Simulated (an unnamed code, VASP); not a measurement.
Two plane-wave programs on Nb

```
CELL_PARAMETERS angstrom
3.02256 1.74507 2.90423
-3.02256 1.74507 2.90423
0.00000 -3.49015 2.90423
ATOMIC_POSITIONS crystal
Nb 0.00000 0.75000 0.25000
Nb 0.75000 0.25000 0.00000
Nb 0.25000 0.00000 0.75000
Nb 0.33437 0.33437 0.33437
Nb 0.66563 0.66563 0.66563
```

Alike in both runs: task relaxation of cell and atoms; functional PBE; k mesh 6 × 6 × 6; occupations gaussian, width 0.1 eV; no spin polarisation.

|  | VASP | unnamed code |
| --- | --- | --- |
| version | VASP 6.6.1 | unnamed code |
| potentials or method | VASP PAW PBE potentials, release 64 (Nb_sv), cutoff 600 eV | scalar-relativistic, plane waves, PAW |
| valence electrons in the cell | 65 | 65 |

The unnamed code gave:

- gap on the k mesh at the Fermi level, each at its own relaxed structure (eV): none
- relaxed volume (Å³/atom): 21.24
- relaxed cell length with the largest relative difference (Å): 4.755

Q: Estimate VASP's values.

A: gap on the k mesh at the Fermi level, each at its own relaxed structure (eV): none; relaxed volume (Å³/atom): 21.20; relaxed cell length with the largest relative difference (Å): 4.752.

A gap of «none» marks a metal or a gap that the smearing closes.

Noted on VASP's run: the volume moved by over 15 %.
